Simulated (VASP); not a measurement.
# SrGe2Mo2 (P6/mmm) in VASP: single point with PBE

Aim: the single point of SrGe2Mo2 with PBE.

Everything below comes from runs of VASP 6.6.1. Logs are shortened: lines on timing, memory, paths and dates and some standing lists are left out, and cuts for length are marked.

### 1 The cell of the first run

The structure is hexagonal, space group P6/mmm (No. 191). The conventional cell has a = 4.303 Å, b = 4.303 Å, c = 7.642 Å, α = 90.00°, β = 90.00°, γ = 120.00°. Sr (site symmetry 6/mmm) has 6 Mo at 2.48 Å and 2 Ge at 2.91 Å within 3.3 Å. Ge (site symmetry 6mm) has 1 Ge at 1.83 Å within 2.4 Å. Mo (site symmetry -6m2) has 3 Mo at 2.48 Å and 3 Sr at 2.48 Å within 3.3 Å.

The cell was generated, and may not be a known phase.

### 2 Single point, PBE

The input, INCAR:

```
PREC = Accurate ; ENCUT = 520
EDIFF = 1E-6 ; ISMEAR = 0
SIGMA = 0.1 ; LREAL = F
LASPH = T ; NELM = 60
ALGO = Normal ; ISIF = 2
LWAVE = F ; LCHARG = F
GGA = PE ; NBANDS = 41
```

The input, KPOINTS:

```
regular mesh
0
Gamma
  6 6 2
```

The input, POSCAR:

```
SrGe2Mo2
1.0
    4.3028008600      0.0000000000      0.0000000000
   -2.1514004300      3.7263348500      0.0000000000
    0.0000000000      0.0000000000      7.6422077400
Sr Ge Mo
1 2 2
Direct
    0.0000000000      0.0000000000      0.0000000000
    0.0000000000      0.0000000000      0.6197928600
    0.0000000000      0.0000000000      0.3802071400
    0.3333333300      0.6666666700      0.0000000000
    0.6666666700      0.3333333300      0.0000000000
```

Potentials or basis: VASP PAW PBE potentials, release 64 (Sr_sv, Ge_d, Mo_sv).

The run is started by

```sh
$ cat potpaw_PBE.64/Sr_sv/POTCAR potpaw_PBE.64/Ge_d/POTCAR potpaw_PBE.64/Mo_sv/POTCAR > POTCAR
$ mpirun -np 1 vasp_std > vasp.out
```

OUTCAR:

```text
PREC = Accurate
   ENCUT = 520
   EDIFF = 1E-6
   ISMEAR = 0
   LREAL = F
   LASPH = T
   NELM = 60
   ISIF = 2
   GGA = PE

 ion  position               nearest neighbor table
   1  0.000  0.000  0.000-   4 2.48   5 2.48   4 2.48   5 2.48   5 2.48   4 2.48   2 2.91   3 2.91

   2  0.000  0.000  0.620-   3 1.83   1 2.91
   3  0.000  0.000  0.380-   2 1.83   1 2.91
   4  0.333  0.667  0.000-   5 2.48   1 2.48   5 2.48   1 2.48   1 2.48   5 2.48
   5  0.667  0.333  0.000-   4 2.48   1 2.48   4 2.48   1 2.48   1 2.48   4 2.48

  LATTYP: Found a hexagonal cell.
 ALAT       =     4.3028008600
 C/A-ratio  =     1.7761007280

  Lattice vectors:

 A1 = (   4.3028008600,   0.0000000000,   0.0000000000)
 A2 = (  -2.1514004300,   3.7263348500,   0.0000000000)
 A3 = (   0.0000000000,   0.0000000000,   7.6422077400)

Analysis of symmetry for initial positions (statically):
=====================================================================
 Subroutine PRICEL returns:
 Original cell was already a primitive cell.

 Routine SETGRP: Setting up the symmetry group for a
 hexagonal supercell.

 Subroutine GETGRP returns: Found 24 space group operations
 (whereof 24 operations were pure point group operations)
 out of a pool of 24 trial point group operations.

The static configuration has the point symmetry D_6h.

Analysis of symmetry for dynamics (positions and initial velocities):
=====================================================================
 Subroutine PRICEL returns:
 Original cell was already a primitive cell.

 Routine SETGRP: Setting up the symmetry group for a
 hexagonal supercell.

 Subroutine GETGRP returns: Found 24 space group operations
 (whereof 24 operations were pure point group operations)
 out of a pool of 24 trial point group operations.

The dynamic configuration has the point symmetry D_6h.

 Subroutine INISYM returns: Found 24 space group operations
 (whereof 24 operations are pure point group operations),
 and found     1 'primitive' translations

----------------------------------------------------------------------------------------

                                     Primitive cell

  volume of cell :     122.5327

  direct lattice vectors                    reciprocal lattice vectors
     4.302800860  0.000000000  0.000000000     0.232406758  0.134180105  0.000000000
    -2.151400430  3.726334850  0.000000000     0.000000000  0.268360209  0.000000000
     0.000000000  0.000000000  7.642207740     0.000000000  0.000000000  0.130852240

  length of vectors
     4.302800860  4.302800858  7.642207740     0.268360209  0.268360209  0.130852240

  position of ions in fractional coordinates (direct lattice)
     0.000000000  0.000000000  0.000000000
     0.000000000  0.000000000  0.619792860
     0.000000000  0.000000000  0.380207140
     0.333333330  0.666666670  0.000000000
     0.666666670  0.333333330  0.000000000

  ion indices of the primitive-cell ions
   primitive index   ion index
                 1           1
                 2           2
                 3           3
                 4           4
                 5           5

----------------------------------------------------------------------------------------

 KPOINTS: regular mesh

Automatic generation of k-mesh.
 Grid dimensions read from file:
 generate k-points for:    6    6    2

 Generating k-lattice:

  Cartesian coordinates                     Fractional coordinates (reciprocal lattice)
     0.038734460  0.022363351  0.000000000     0.166666667  0.000000000  0.000000000
     0.000000000  0.044726702  0.000000000     0.000000000  0.166666667  0.000000000
     0.000000000  0.000000000  0.065426120     0.000000000  0.000000000  0.500000000

  Length of vectors
     0.044726702  0.044726702  0.065426120

  Shift w.r.t. Gamma in fractional coordinates (k-lattice)
     0.000000000  0.000000000  0.000000000

 Subroutine IBZKPT returns following result:
 ===========================================

 Found     14 irreducible k-points:

 Following reciprocal coordinates:
            Coordinates               Weight
  0.000000  0.000000  0.000000      1.000000
  0.166667  0.000000  0.000000      6.000000
  0.333333 -0.000000  0.000000      6.000000
  0.500000  0.000000  0.000000      3.000000
  0.166667  0.166667  0.000000      6.000000
  0.333333  0.166667  0.000000     12.000000
  0.333333  0.333333  0.000000      2.000000
  0.000000  0.000000  0.500000      1.000000
  0.166667  0.000000  0.500000      6.000000
  0.333333 -0.000000  0.500000      6.000000
  0.500000  0.000000  0.500000      3.000000
  0.166667  0.166667  0.500000      6.000000
  0.333333  0.166667  0.500000     12.000000
  0.333333  0.333333  0.500000      2.000000
   k-points           NKPTS =     14   k-points in BZ     NKDIM =     14   number of bands    NBANDS=     41
   number of dos      NEDOS =    301   number of ions     NIONS =      5
   total plane-waves  NPLWV =  61440
   dimension x,y,z NGX =    32 NGY =   32 NGZ =   60
   dimension x,y,z NGXF=    64 NGYF=   64 NGZF=  120
   ions per type =               1   2   2
   NGX,Y,Z   is equivalent  to a cutoff of  12.36, 12.36, 13.05 a.u.
   NGXF,Y,Z  is equivalent  to a cutoff of  24.73, 24.73, 26.10 a.u.
 SYSTEM =  unknown system
   PREC   = accura    normal or accurate (medium, high low for compatibility)
   ISTART =      0    job   : 0-new  1-cont  2-samecut
   ICHARG =      2    charge: 1-file 2-atom 10-const
   ISPIN  =      1    spin polarized calculation?
   LNONCOLLINEAR =      F non collinear calculations
   LSORBIT =      F    spin-orbit coupling
   LASPH  =      T    aspherical Exc in radial PAW
   ENCUT  =  520.0 eV  38.22 Ry    6.18 a.u.   8.00  8.00 14.21*2*pi/ulx,y,z
   NELM   =     60;   NELMIN=  2; NELMDL= -5     # of ELM steps
   EDIFF  = 0.1E-05   stopping-criterion for ELM
   LREAL  =      F    real-space projection
   EDIFFG = 0.1E-04   stopping-criterion for IOM
   NSW    =      0    number of steps for IOM
   IBRION =     -1    ionic relax: 0-MD 1-quasi-New 2-CG
   NFREE  =      0    steps in history (QN), initial steepest desc. (CG)
   ISIF   =      2    stress and relaxation
   ISYM   =      2    0-nonsym 1-usesym 2-fastsym
   POTIM  = 0.5000    time-step for ionic-motion
   TEBEG  =    0.0;   TEEND  =   0.0 temperature during run
   PSTRESS=    0.0 pullay stress
   NELECT =      66.0000    total number of electrons
   NUPDOWN=      -1.0000    fix difference up-down
   EMIN   =  10.00;   EMAX   =-10.00  energy-range for DOS
   EFERMI =   0.00;   METHOD = LEGACY
   ISMEAR =     0;   SIGMA  =   0.10  broadening in eV -4-tet -1-fermi 0-gaus
   EFERMI_NEDOS =   21; number of points for ismear=-14 and -15
   IALGO  =     38    algorithm
   IMIX   =      4    mixing-type and parameters
     AMIX     =   0.40;   BMIX     =  1.00
     AMIX_MAG =   1.60;   BMIX_MAG =  1.00
  volume/ion in A,a.u.               =      24.51       165.38
  Fermi-wavevector in a.u.,A,eV,Ry     =   1.332004  2.517122 24.139923  1.774234
  Thomas-Fermi vector in A             =   2.460972
   LORBIT       =      0    0 simple, 1 ext, 2 COOP (PROOUT), +10 PAW based schemes
   GGA     = PE    functional components
   LHFCALC =     F    Hartree Fock is set to
   AEXX    =    0.0000 exact exchange contribution
   IVDW    =     0    specifies the selected vdW correction
   LEPSILON=     F    determine dielectric tensor
   LRPA    =     F    only Hartree local field effects (RPA)
 non-spin polarized calculation
 Gauss-broadening in eV      SIGMA  =   0.10
  energy-cutoff  :      520.00
  volume of cell :      122.53
 maximum number of plane-waves:      3354
   NGX = 17   NGY = 17   NGZ = 29

 number of electron      66.0000005 magnetization

 Free energy of the ion-electron system (eV)
  ---------------------------------------------------
  ext. energy  EPLUGINS =         0.00000000
  ---------------------------------------------------
  free energy    TOTEN  =       -17.55445974 eV

  energy without entropy =      -17.52893456  energy(sigma->0) =      -17.54169715

 E-fermi :   4.5262     XC(G=0):  -9.8530

 val. band max:        4.4927603823   @ k =   0.5000   0.0000   0.5000
 cond. band min:       4.5579463246   @ k =   0.3333  -0.0000   0.5000
 fundamental gap:      0.0651859424
 Fermi energy:         4.5262300130

 k-point     1 :       0.0000    0.0000    0.0000
  band No.  band energies     occupation
      1     -56.5309      2.00000
      2     -56.0376      2.00000
      3     -31.3295      2.00000
      4     -31.3295      2.00000
      5     -30.6245      2.00000
      6     -30.2168      2.00000
[... 33 lines left out ...]
     40       7.9084      0.00000
     41       7.9084      0.00000

 k-point     2 :       0.1667    0.0000    0.0000
  band No.  band energies     occupation
      1     -56.5022      2.00000
      2     -56.0674      2.00000
      3     -31.3842      2.00000
      4     -31.3455      2.00000
      5     -30.6315      2.00000
      6     -30.6003      2.00000
[... 33 lines left out ...]
     40       8.2245      0.00000
     41       9.0026      0.00000

 k-point     3 :       0.3333   -0.0000    0.0000
  band No.  band energies     occupation
      1     -56.4282      2.00000
      2     -56.1440      2.00000
      3     -31.6566      2.00000
      4     -31.4812      2.00000
      5     -30.5380      2.00000
      6     -30.4908      2.00000
[... 33 lines left out ...]
     40       8.5056      0.00000
     41       8.7387      0.00000

 k-point     4 :       0.5000    0.0000    0.0000
  band No.  band energies     occupation
      1     -56.3684      2.00000
      2     -56.2050      2.00000
      3     -31.8324      2.00000
      4     -31.5250      2.00000
      5     -30.4881      2.00000
      6     -30.3534      2.00000
[... 385 lines left out ...]
     40       7.6678      0.00000
     41       7.9280      0.00000

 k-point    13 :       0.3333    0.1667    0.5000
  band No.  band energies     occupation
      1     -56.3686      2.00000
      2     -56.2048      2.00000
      3     -32.0508      2.00000
      4     -31.1200      2.00000
      5     -30.4883      2.00000
      6     -30.4719      2.00000
[... 33 lines left out ...]
     40       8.0875      0.00000
     41       8.5003      0.00000

 k-point    14 :       0.3333    0.3333    0.5000
  band No.  band energies     occupation
      1     -56.2870      2.00000
      2     -56.2870      2.00000
      3     -32.2275      2.00000
      4     -30.6866      2.00000
      5     -30.6866      2.00000
      6     -30.4207      2.00000
[... 33 lines left out ...]
     40       9.1323      0.00000
     41       9.6371      0.00000

------------------------ aborting loop because EDIFF is reached ----------------------------------------

  FORCE on cell =-STRESS in cart. coord.  units (eV):
  Direction    XX          YY          ZZ          XY          YZ          ZX
  --------------------------------------------------------------------------------------
  -------------------------------------------------------------------------------------
  Total       20.4161601     20.4161601     28.4618125      0.0000000      0.0000000      0.0000000
  in kB      266.9516943    266.9516940    372.1526980      0.0000000      0.0000000      0.0000000
  external PRESSURE =     302.0186954 kB  Pullay stress =       0.0000000 kB

 VOLUME and BASIS-vectors are now :
 -----------------------------------------------------------------------------
  energy-cutoff  :      520.00
  volume of cell :      122.53
      direct lattice vectors                 reciprocal lattice vectors
     4.302800860  0.000000000  0.000000000     0.232406758  0.134180105  0.000000000
    -2.151400430  3.726334850  0.000000000     0.000000000  0.268360209  0.000000000
     0.000000000  0.000000000  7.642207740     0.000000000  0.000000000  0.130852240

 POSITION                                       TOTAL-FORCE (eV/Angst)
 -----------------------------------------------------------------------------------
      0.00000      0.00000      0.00000        -0.000000     -0.000000      0.000000
      0.00000      0.00000      4.73659        -0.000000     -0.000000     15.619373
      0.00000      0.00000      2.90562        -0.000000     -0.000000    -15.619373
     -0.00000      2.48422      0.00000         0.000000      0.000000      0.000000
      2.15140      1.24211      0.00000        -0.000000      0.000000      0.000000
 -----------------------------------------------------------------------------------
    total drift:                               -0.000000      0.000000      0.000000

  FREE ENERGIE OF THE ION-ELECTRON SYSTEM (eV)
  ---------------------------------------------------
  free  energy   TOTEN  =       -17.5544597376 eV

  energy  without entropy=      -17.5289345607  energy(sigma->0) =      -17.54169715
```

Wall time 49 s (1 thread of Intel Xeon 6975P-C (Granite Rapids), shared host); peak memory 0.27 GiB.

Results:

| Property | Result |
| --- | --- |
| Free energy | -17.5545 eV |
| Pressure | 30.2 GPa |
| Largest force | 15.619 eV/Å |
| Band gap on the k mesh | zero (bands 33 and 34 overlap by 1.10 eV) |

Forces on the atoms (eV/Å):
```
Sr    0.000   0.000   0.000
Ge    0.000   0.000  15.619
Ge    0.000   0.000 -15.619
Mo    0.000   0.000   0.000
Mo    0.000   0.000   0.000
```

Stress tensor (GPa, compression positive):
```
26.70  0.00  0.00
 0.00 26.70  0.00
 0.00  0.00 37.22
```

Caveat: the k points lie up to 0.41 Å⁻¹ apart, too coarse for converged energies and pressures of a metal; forces of over 1 eV/Å act on the atoms, so gaps and moduli don't describe the material at rest.

The gap in the log of VASP goes by the Fermi energy; the results here count the filled bands.